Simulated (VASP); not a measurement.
# NiO (Fm-3m) in VASP: single point with LDA+U

Aim: the single point of NiO with LDA+U.

Everything below comes from runs of VASP 6.6.1. Logs are shortened: lines on timing, memory, paths and dates and some standing lists are left out, and cuts for length are marked.

### Step 1. The cell of the first run

It takes space group Fm-3m (No. 225, cubic). Conventional cell: a = 4.183 Å, b = 4.183 Å, c = 4.183 Å, α = 90.00°, β = 90.00°, γ = 90.00°. Ni (site symmetry m-3m) has 6 O at 2.09 Å within 2.8 Å. O (site symmetry m-3m) has 6 Ni at 2.09 Å within 2.8 Å.

### Step 2. Single point, LDA+U

The input, INCAR:

```
SYSTEM = NiO
ALGO = Normal
EDIFF = 1E-6
ENCUT = 520
GGA = CA
ISIF = 2
ISMEAR = 0
LASPH = .True.
LCHARG = .False.
LDAU = .True.
LDAUJ = 0 0
LDAUL = 2 -1
LDAUPRINT = 1
LDAUTYPE = 2
LDAUU = 4.2 0
LMAXMIX = 4
LREAL = .False.
LWAVE = .False.
NBANDS = 15
NELM = 150
PREC = Accurate
SIGMA = 0.05
```

The input, KPOINTS:

```
k-points
0
Gamma
  12 12 12
  0 0 0
```

The input, POSCAR:

```
NiO
1.0
    0.0000000000      2.0913095126      2.0913095126
    2.0913095126      0.0000000000      2.0913095126
    2.0913095126      2.0913095126      0.0000000000
Ni O
1 1
Direct
    0.0000000000      0.0000000000      0.0000000000
    0.5000000000      0.5000000000      0.5000000000
```

Potentials or basis: VASP PAW LDA potentials, release 64 (Ni, O).

On the command line:

```sh
$ cat potpaw_LDA.64/Ni/POTCAR potpaw_LDA.64/O/POTCAR > POTCAR
$ mpirun -np 1 vasp_std > vasp.out
```

OUTCAR:

```text
SYSTEM = NiO
   EDIFF = 1E-6
   ENCUT = 520
   GGA = CA
   ISIF = 2
   ISMEAR = 0
   LASPH = .True.
   LREAL = .False.
   NELM = 150
   PREC = Accurate

 ion  position               nearest neighbor table
   1  0.000  0.000  0.000-   2 2.09   2 2.09   2 2.09   2 2.09   2 2.09   2 2.09
   2  0.500  0.500  0.500-   1 2.09   1 2.09   1 2.09   1 2.09   1 2.09   1 2.09

  LATTYP: Found a face centered cubic cell.
 ALAT       =     4.1826190252

  Lattice vectors:

 A1 = (   0.0000000000,   2.0913095126,   2.0913095126)
 A2 = (   2.0913095126,   0.0000000000,   2.0913095126)
 A3 = (   2.0913095126,   2.0913095126,   0.0000000000)

Analysis of symmetry for initial positions (statically):
=====================================================================
 Subroutine PRICEL returns:
 Original cell was already a primitive cell.

 Routine SETGRP: Setting up the symmetry group for a
 face centered cubic supercell.

 Subroutine GETGRP returns: Found 48 space group operations
 (whereof 48 operations were pure point group operations)
 out of a pool of 48 trial point group operations.

The static configuration has the point symmetry O_h .

Analysis of symmetry for dynamics (positions and initial velocities):
=====================================================================
 Subroutine PRICEL returns:
 Original cell was already a primitive cell.

 Routine SETGRP: Setting up the symmetry group for a
 face centered cubic supercell.

 Subroutine GETGRP returns: Found 48 space group operations
 (whereof 48 operations were pure point group operations)
 out of a pool of 48 trial point group operations.

The dynamic configuration has the point symmetry O_h .

 Subroutine INISYM returns: Found 48 space group operations
 (whereof 48 operations are pure point group operations),
 and found     1 'primitive' translations

----------------------------------------------------------------------------------------

                                     Primitive cell
[... 150 lines left out ...]
  0.0000  0.0000  0.6732  0.0000 -0.0000
 -0.0000 -0.0000  0.0000  0.9686 -0.0000
  0.0000  0.0000 -0.0000 -0.0000  0.6732

 occupancies and eigenvectors

  o =  0.6732  v =  0.0000  0.0000  0.9992  0.0000  0.0411  0.0000  0.0000  0.0000  0.0000  0.0000      0.0000  0.0000  0.0000  0.0000  0.0000  0.0000  0.0000  0.0000  0.0000  0.0000
  o =  0.6732  v =  0.0000  0.0000  0.0000  0.0000  0.0000  0.0000  0.0000  0.9992  0.0000  0.0411      0.0000  0.0000  0.0000  0.0000  0.0000  0.0000  0.0000  0.0000  0.0000  0.0000
  o =  0.6732  v =  0.0000  0.0000  0.0000  0.0000  0.0000  0.0000  0.0000  0.0411 -0.0000 -0.9992      0.0000  0.0000  0.0000  0.0000  0.0000  0.0000  0.0000  0.0000  0.0000  0.0000
  o =  0.6732  v =  0.0000  0.0000  0.0411 -0.0000 -0.9992  0.0000  0.0000  0.0000  0.0000  0.0000      0.0000  0.0000  0.0000  0.0000  0.0000  0.0000  0.0000  0.0000  0.0000  0.0000
  o =  0.9686  v =  0.0000  0.9021 -0.0000 -0.4315  0.0000  0.0000  0.0000  0.0000  0.0000  0.0000      0.0000  0.0000  0.0000  0.0000  0.0000  0.0000  0.0000  0.0000  0.0000  0.0000
  o =  0.9686  v =  0.0000  0.0000  0.0000  0.0000  0.0000  0.0000  0.9021 -0.0000 -0.4315  0.0000      0.0000  0.0000  0.0000  0.0000  0.0000  0.0000  0.0000  0.0000  0.0000  0.0000
  o =  0.9686  v =  1.0000  0.0000  0.0000  0.0000  0.0000  0.0000  0.0000  0.0000  0.0000  0.0000      0.0000  0.0000  0.0000  0.0000  0.0000  0.0000  0.0000  0.0000  0.0000  0.0000
  o =  0.9686  v =  0.0000 -0.4315  0.0000 -0.9021  0.0000  0.0000  0.0000  0.0000  0.0000  0.0000      0.0000  0.0000  0.0000  0.0000  0.0000  0.0000  0.0000  0.0000  0.0000  0.0000
  o =  0.9686  v =  0.0000  0.0000  0.0000  0.0000  0.0000  0.0000 -0.4315  0.0000 -0.9021  0.0000      0.0000  0.0000  0.0000  0.0000  0.0000  0.0000  0.0000  0.0000  0.0000  0.0000
  o =  0.9686  v =  0.0000  0.0000  0.0000  0.0000  0.0000  1.0000  0.0000  0.0000  0.0000  0.0000      0.0000  0.0000  0.0000  0.0000  0.0000  0.0000  0.0000  0.0000  0.0000  0.0000

 number of electron      16.0000005 magnetization

 Free energy of the ion-electron system (eV)
  ---------------------------------------------------
  ext. energy  EPLUGINS =         0.00000000
  ---------------------------------------------------
  free energy    TOTEN  =       -10.92529354 eV

  energy without entropy =      -10.92365837  energy(sigma->0) =      -10.92447596

 E-fermi :   7.0643     XC(G=0): -13.1225

 val. band max:        7.0534272256   @ k =   0.2500   0.1667   0.0833
 cond. band min:       7.0987739960   @ k =  -0.2500   0.5000   0.2500
 fundamental gap:      0.0453467704
 Fermi energy:         7.0642876162

 k-point     1 :       0.0000    0.0000    0.0000
  band No.  band energies     occupation
      1     -12.7960      2.00000
      2       4.0578      2.00000
      3       4.0578      2.00000
      4       4.0578      2.00000
      5       4.2136      2.00000
      6       4.2136      2.00000
      7       4.2136      2.00000
      8       5.3988      2.00000
      9       5.3988      2.00000
     10       9.0965      0.00000
     11      25.1884      0.00000
     12      25.2313      0.00000
     13      25.2313      0.00000
     14      25.2313      0.00000
[... 401 lines left out ...]
      2      -0.5485      2.00000
      3       1.4607      2.00000
      4       1.7693      2.00000
      5       4.8825      2.00000
      6       4.9030      2.00000
      7       5.3530      2.00000
      8       7.3921      0.00000
      9       8.1343      0.00000
     10      14.4315      0.00000
     11      16.9454      0.00000
     12      19.5266      0.00000
     13      22.1004      0.00000
     14      29.0480      0.00000
     15      30.8857      0.00000

 [... further k-points ...]
[... 5 lines left out ...]
  --------------------------------------------------------------------------------------
  -------------------------------------------------------------------------------------
  Total       -3.1025178     -3.1025178     -3.1025178     -0.0000000      0.0000000      0.0000000
  in kB     -271.7314608   -271.7314608   -271.7314608     -0.0000000      0.0000000      0.0000000
  external PRESSURE =    -271.7314608 kB  Pullay stress =       0.0000000 kB

 VOLUME and BASIS-vectors are now :
 -----------------------------------------------------------------------------
  energy-cutoff  :      520.00
  volume of cell :       18.29
      direct lattice vectors                 reciprocal lattice vectors
     0.000000000  2.091309513  2.091309513    -0.239084649  0.239084649  0.239084649
     2.091309513  0.000000000  2.091309513     0.239084649 -0.239084649  0.239084649
     2.091309513  2.091309513  0.000000000     0.239084649  0.239084649 -0.239084649

 POSITION                                       TOTAL-FORCE (eV/Angst)
 -----------------------------------------------------------------------------------
      0.00000      0.00000      0.00000         0.000000     -0.000000     -0.000000
      2.09131      2.09131      2.09131        -0.000000      0.000000      0.000000
 -----------------------------------------------------------------------------------
    total drift:                                0.000000     -0.000000     -0.000000

  FREE ENERGIE OF THE ION-ELECTRON SYSTEM (eV)
  ---------------------------------------------------
  free  energy   TOTEN  =       -10.9252935435 eV

  energy  without entropy=      -10.9236583712  energy(sigma->0) =      -10.92447596
```

OSZICAR:

```text
N       E                     dE             d eps       ncg     rms          rms(c)
DAV:   1     0.794430336490E+02    0.79443E+02   -0.78334E+03  2280   0.139E+03
DAV:   2    -0.743940166804E+01   -0.86882E+02   -0.76651E+02  2363   0.260E+02
DAV:   3    -0.120059275945E+02   -0.45665E+01   -0.44214E+01  2482   0.648E+01
DAV:   4    -0.120450329860E+02   -0.39105E-01   -0.39086E-01  2601   0.593E+00
DAV:   5    -0.120457679352E+02   -0.73495E-03   -0.73494E-03  2658   0.824E-01    0.125E+01
DAV:   6    -0.120309059944E+02    0.14862E-01   -0.89048E+00  2280   0.638E+01    0.130E+01
DAV:   7    -0.108934947923E+02    0.11374E+01   -0.44360E+00  2349   0.538E+01    0.489E+00
DAV:   8    -0.109172568394E+02   -0.23762E-01   -0.25609E-01  2532   0.110E+01    0.140E+00
DAV:   9    -0.109251805740E+02   -0.79237E-02   -0.31141E-02  2426   0.199E+00    0.192E-01
DAV:  10    -0.109253131099E+02   -0.13254E-03   -0.33466E-03  2715   0.120E+00    0.119E-01
DAV:  11    -0.109252899512E+02    0.23159E-04   -0.41432E-04  2736   0.532E-01    0.597E-03
DAV:  12    -0.109252935041E+02   -0.35529E-05   -0.35352E-05  2594   0.580E-02    0.241E-03
DAV:  13    -0.109252935435E+02   -0.39405E-07   -0.25989E-07  1731   0.534E-03
   1 F= -.10925294E+02 E0= -.10924476E+02  d E =-.163517E-02
```

stdout:

```text
POSCAR found type information on POSCAR NiO
 POSCAR found :  2 types and       2 ions
 scaLAPACK will be used
 LDA part: xc-table for (Slater(with rela. corr.)+CA(PZ))
 , standard interpolation
 POSCAR, INCAR and KPOINTS ok, starting setup
 FFT: planning ... GRIDC
 FFT: planning ... GRID_SOFT
 FFT: planning ... GRID
 WAVECAR not read
 entering main loop
```

Wall time 13 s (1 thread of AMD EPYC 9R45 (Zen 5), shared host); peak memory 0.11 GiB.

Results:

| Property | Result |
| --- | --- |
| Free energy | -10.9253 eV |
| Pressure | -27.2 GPa |
| Band gap on the k mesh | zero (band 8 reaches 8.34 eV, above the bottom of band 9 at 5.40 eV) |

Levels at points of the mesh, in eV from the Fermi level:
| k point | band 6 | band 7 | band 8 | band 9 | band 10 | band 11 |
| --- | --- | --- | --- | --- | --- | --- |
| (0.00, 0.00, 0.00) | -2.85 | -2.85 | -1.67 | -1.67 | 2.03 | 18.12 |
| (0.50, 0.00, 0.00) | -2.12 | -1.64 | 1.28 | 1.28 | 5.98 | 10.17 |
| (0.50, 0.50, 0.00) | -1.96 | -1.96 | -1.27 | -0.71 | 6.71 | 10.73 |

Eigenvalues of the final occupation matrices:
```
    site  spin  trace               eigenvalues
site 1 d     1   4.25  0.67 0.67 0.97 0.97 0.97
site 1 d     2   4.25  0.67 0.67 0.97 0.97 0.97
```

Caveat: the run has no spin polarisation; U without spin polarisation on a metal has little footing.
